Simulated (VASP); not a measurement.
Wanted: the native input for a VASP 6.6.1 run.

```yaml
Task: single point
Functional: r2SCAN
Potentials_or_basis: VASP PAW PBE potentials, release 64 (Si)
Cutoff: 550 eV
k_mesh: 8 × 8 × 6
Occupations: gaussian, width 0.02 eV
Spin: no spin polarisation
Dipole_correction: no
Further_INCAR_settings: ALGO = Normal; EDIFF = 1e-06; NBANDS = 16
```

Si:

```xyz
4
Lattice="3.8676 0.0000 0.0000 0.0000 3.8676 0.0000 0.0000 0.0000 5.4697" Properties=species:S:1:pos:R:3 pbc="T T T"
Si    0.0000    0.0000    0.0000
Si    0.0000    1.9338    1.3674
Si    1.9338    1.9338    2.7348
Si    1.9338    3.8676    4.1022
```

The input as run:

POSCAR

```
Si
1.0
    3.8676348181      0.0000000000      0.0000000000
    0.0000000000      3.8676348181      0.0000000000
    0.0000000000      0.0000000000      5.4696615993
Si
4
Direct
    0.0000000000      0.0000000000      0.0000000000
    0.0000000000      0.5000000000      0.2500000000
    0.5000000000      0.5000000000      0.5000000000
    0.5000000000      1.0000000000      0.7500000000
```

INCAR.step1

```
SYSTEM = Si
ALGO = Normal
EDIFF = 1E-5
ENCUT = 550
GGA = PE
GGA_COMPAT = .False.
ISMEAR = 0
LASPH = .True.
LCHARG = .False.
LREAL = .False.
LWAVE = .True.
NBANDS = 16
NELM = 120
PREC = Accurate
SIGMA = 0.02
```

INCAR.step2

```
SYSTEM = Si
ALGO = Normal
EDIFF = 1E-6
ENCUT = 550
GGA_COMPAT = .False.
ISIF = 2
ISMEAR = 0
ISTART = 1
LASPH = .True.
LCHARG = .False.
LMIXTAU = .True.
LREAL = .False.
LWAVE = .False.
METAGGA = R2SCAN
NBANDS = 16
NELM = 120
PREC = Accurate
SIGMA = 0.02
```

KPOINTS

```
k-points
0
Gamma
  8 8 6
  0 0 0
```

Potentials or basis: VASP PAW PBE potentials, release 64 (Si).

Command:

```bash
$ cat potpaw_PBE.64/Si/POTCAR > POTCAR
$ cp INCAR.step1 INCAR
$ mpirun -np 1 vasp_std > vasp.out
$ cp INCAR.step2 INCAR
$ mpirun -np 1 vasp_std > vasp.out
```

Results of the run:

```yaml
Pressure: -1.5 GPa
Band_gap_on_the_k_mesh: 0.81 eV
```

Caveat: the PAW data sets were made with another functional, which shifts forces and pressure a little.

Wall time 2.9 min on 1 thread of Intel(R) Xeon(R) Processor (Emerald Rapids), on a shared host, peak memory 0.22 GiB.
